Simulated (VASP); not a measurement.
A run of VASP 6.6.1 is set up as follows.

Contents of INCAR:

```
ALGO = Normal
EDIFF = 1E-6
ENCUT = 500
GGA = PS
GGA_COMPAT = False
ISIF = 2
ISMEAR = 0
LASPH = True
LCHARG = False
LREAL = False
LWAVE = False
NBANDS = 30
NELM = 120
PREC = Accurate
SIGMA = 0.01
```

File KPOINTS:

```
k-points
0
Gamma
  3 3 3
```

POSCAR

```
CsSnI3
1.0
    6.1218289079      0.0000000000      0.0000000000
    0.0000000000      6.1218289079      0.0000000000
    0.0000000000      0.0000000000      6.1218289079
Cs Sn I
1 1 3
Direct
    0.0000000000      0.0000000000      0.0000000000
    0.5000000000      0.5000000000      0.5000000000
    0.0000000000      0.5000000000      0.5000000000
    0.5000000000      0.0000000000      0.5000000000
    0.5000000000      0.5000000000      0.0000000000
```

Potentials or basis: VASP PAW PBE potentials, release 64 (Cs_sv, Sn_d, I).

Launch:

```sh
$ cat potpaw_PBE.64/Cs_sv/POTCAR potpaw_PBE.64/Sn_d/POTCAR potpaw_PBE.64/I/POTCAR > POTCAR
$ mpirun -np 1 vasp_std > vasp.out
```

Task: Estimate the band gap on the k mesh.

Result: 3.09 eV.

Task: Predict the pressure.

Result: -0.3 GPa.

Caveat: the PAW data sets were made with another functional, which shifts forces and pressure a little; spin-orbit coupling is left out, which moves the levels of the heavy elements; an odd mesh through Γ misses points on the zone boundary, where band edges can lie. A hybrid or GW would open this gap; PBEsol tends to underestimate it.

Cost: the PBEsol single point behind this (5 atoms in its input) took 25 s (wall time) on one MPI rank of Intel Xeon 8481C. The host was shared, so the time is rough.
